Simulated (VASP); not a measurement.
Wanted: the native input for a VASP 6.6.1 run.

```
Task                   : single point
Functional             : PBE
Potentials or basis    : VASP PAW PBE potentials, release 64 (Ra_sv, F)
Cutoff                 : 600 eV
k mesh                 : 7 × 7 × 7
Occupations            : tetrahedron
Spin                   : non-collinear spin, zero start, spin-orbit coupling
Starting moments       : [[0.0, 0.0, 0.0], [0.0, 0.0, 0.0], [0.0, 0.0, 0.0]] μB
Dipole correction      : no
Further INCAR settings : ALGO = Normal; EDIFF = 1e-06; NBANDS = 37
```

The structure of RaF2 lies in POSCAR:

```
RaF2
1.0
    0.0000000000      3.2050867072      3.2050867072
    3.2050867072      0.0000000000      3.2050867072
    3.2050867072      3.2050867072      0.0000000000
Ra F
1 2
Direct
    0.0000000000      0.0000000000      0.0000000000
    0.7500000000      0.7500000000      0.7500000000
    0.2500000000      0.2500000000      0.2500000000
```

The input as run:

INCAR

```
SYSTEM = RaF2
  PREC = Accurate
  ENCUT = 600
  EDIFF = 1E-6
  ISMEAR = -5
  SIGMA = 0.1
  LREAL = .False.
  LASPH = .True.
  NELM = 200
  ALGO = Normal
  ISIF = 2
  LWAVE = .False.
  LCHARG = .False.
  MAGMOM = 0 0 0 0 0 0 0 0 0
  LORBIT = 11
  LSORBIT = .True.
  GGA_COMPAT = .False.
  LORBMOM = .True.
  GGA = PE
  NBANDS = 37
```

KPOINTS

```
Automatic mesh
0
Gamma
  7 7 7
  0 0 0
```

Potentials or basis: VASP PAW PBE potentials, release 64 (Ra_sv, F).

The run is started by

```console
$ cat potpaw_PBE.64/Ra_sv/POTCAR potpaw_PBE.64/F/POTCAR > POTCAR
$ mpirun -np 1 vasp_ncl > vasp.out
```

It gave:

| Quantity | Value |
| --- | --- |
| Pressure | 0.6 GPa |
| Net moment | 0.00 μB per cell |
| Valence electrons inside the program's atomic spheres | Ra 7.68; F 6.08 |

Wall time 4.2 min on 1 thread of Intel Xeon 8259CL (shared host), peak memory 0.44 GiB.
